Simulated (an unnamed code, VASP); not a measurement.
## One calculation of Sn3SeS2, two programs

INCAR

```
SYSTEM = Sn3SeS2
PREC = Accurate
ENCUT = 500
EDIFF = 1E-6
ISMEAR = 0
SIGMA = 0.1
LREAL = .False.
LASPH = .True.
NELM = 120
ALGO = Normal
ISIF = 2
LWAVE = .False.
LCHARG = .False.
GGA = PE
NBANDS = 72
GGA_COMPAT = .False.
```

File KPOINTS:

```
Automatic mesh
0
Gamma
  6 6 1
  0 0 0
```

The input POSCAR:

```
Sn3SeS2
1.0
    4.1868804063      0.0000000000      0.0000000000
   -2.0934402032      3.6259447945      0.0000000000
    0.0000000000      0.0000000000     20.4964066000
Sn Se S
6 2 4
Direct
    0.6666666667      0.3333333333      0.4121435000
    0.6666666667      0.3333333333      0.9121435000
    0.0000000000      0.0000000000      0.2500000000
    0.0000000000      0.0000000000      0.7500000000
    0.3333333333      0.6666666667      0.0878565000
    0.3333333333      0.6666666667      0.5878565000
    0.0000000000      0.0000000000      0.0000000000
    0.0000000000      0.0000000000      0.5000000000
    0.3333333333      0.6666666667      0.3311095000
    0.3333333333      0.6666666667      0.8311095000
    0.6666666667      0.3333333333      0.1688905000
    0.6666666667      0.3333333333      0.6688905000
```

Input for the unnamed code:

```yaml
crystal:
  lattice:
    - [4.1868804063, 0.0, 0.0]
    - [-2.0934402032, 3.6259447945, 0.0]
    - [0.0, 0.0, 20.4964066]
  atoms:
    - { symbol: Sn, position: [0.6666666667, 0.3333333333, 0.4121435] }
    - { symbol: Sn, position: [0.6666666667, 0.3333333333, 0.9121435] }
    - { symbol: Sn, position: [0.0, 0.0, 0.25] }
    - { symbol: Sn, position: [0.0, 0.0, 0.75] }
    - { symbol: Sn, position: [0.3333333333, 0.6666666667, 0.0878565] }
    - { symbol: Sn, position: [0.3333333333, 0.6666666667, 0.5878565] }
    - { symbol: Se, position: [0.0, 0.0, 0.0] }
    - { symbol: Se, position: [0.0, 0.0, 0.5] }
    - { symbol: S, position: [0.3333333333, 0.6666666667, 0.3311095] }
    - { symbol: S, position: [0.3333333333, 0.6666666667, 0.8311095] }
    - { symbol: S, position: [0.6666666667, 0.3333333333, 0.1688905] }
    - { symbol: S, position: [0.6666666667, 0.3333333333, 0.6688905] }
basis:
  ecutwfc: 420
kpoints:
  mp_grid: { grid: [6, 6, 1] }
hamiltonian:
  xc: pbe
scf:
  occupations: { method: gaussian, width: 0.1 }
  lower_state_search: "off"
output:
  forces: true
  stress: true
  eigenvalues: true
```

Alike in both runs: task single point; functional PBE; k mesh 6 × 6 × 1; occupations gaussian, width 0.1 eV; no spin polarisation.

|  | VASP | unnamed code |
| --- | --- | --- |
| version | VASP 6.6.1 | unnamed code |
| potentials or method | VASP PAW PBE potentials, release 64 (Sn_d, Se, S) | scalar-relativistic, plane waves, PAW |
| plane-wave cutoff (eV) | 500 | 420 |
| valence electrons in the cell | 120 | 140 |

```csv
,VASP,unnamed code,unnamed code less VASP
gap on the k mesh at the Fermi level (eV),0.50,0.50,+0.001
least direct gap on the mesh (eV),0.50,0.50,0.000
pressure (GPa),-0.4,-0.3,+0.02
rms of the force components (eV/Å),0.007,0.007,+0.0003
```

Atom by atom the forces differ by 0.001 eV/Å (rms over components). The functional is the same, so the differences come from potentials, cutoffs and numerics. VASP's potentials hold 120 valence electrons a cell and the unnamed code's 140, so a difference there can come from the potentials and not from the codes.

Time and hardware:

- unnamed code: 4.1 s of wall time on 4 threads of an Arm Neoverse V1, started by `dft run input.yaml --threads 4 --pin off --max-ram 8192MiB --backend cpu --events-out ev --progress --plain --runs-dir out`.

Each time is that of a single run on a shared host, so it is rough. A run may also have computed things that aren't shown. The unnamed code was a development build. These times show the scale of the cost.
